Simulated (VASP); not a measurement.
Input of a VASP 6.6.1 run:

The input INCAR:

```
SYSTEM = TiO2
ALGO = Normal
EDIFF = 1E-6
ENCUT = 520
GGA = PS
ISIF = 2
ISMEAR = 0
IVDW = 12
LASPH = .True.
LCHARG = .False.
LREAL = .False.
LWAVE = .False.
NBANDS = 33
NELM = 100
PREC = Accurate
SIGMA = 0.01
```

The input KPOINTS:

```
k-points
0
Gamma
  6 6 4
  0 0 0
```

POSCAR

```
TiO2
1.0
    2.7533105040     -2.7539423534      0.0000000000
    2.7533105040      2.7539423534      0.0000000000
   -2.6795408206      0.0000000000      4.8804379532
Ti O
2 4
Direct
    0.1341100000      0.8658900000      0.2500000000
    0.8658900000      0.1341100000      0.7500000000
    0.3312210000      0.0887550000      0.6671490000
    0.6687790000      0.9112450000      0.3328510000
    0.9112450000      0.6687790000      0.8328510000
    0.0887550000      0.3312210000      0.1671490000
```

Potentials or basis: VASP PAW PBE potentials, release 64 (Ti_sv, O).

Launch:

```sh
$ cat potpaw_PBE.64/Ti_sv/POTCAR potpaw_PBE.64/O/POTCAR > POTCAR
$ mpirun -np 1 vasp_std > vasp.out
```

(1) What does it give for the pressure?

(2) What does it give for the largest force?

(3) Predict the band gap on the k mesh.

## Answers

(1) -18.1 GPa.

(2) 0.484 eV/Å.

(3) 1.90 eV (least direct gap 2.21 eV).

Caveat: three body term missing; the cell stands under tension; the PAW data sets were made with another functional, which shifts forces and pressure a little.

Run time: the PBEsol+D3(BJ) single point behind this (6 atoms in its input) took 3.2 min on one MPI rank of AMD EPYC 7R43 (Zen 3). The host was shared, so the time is rough.
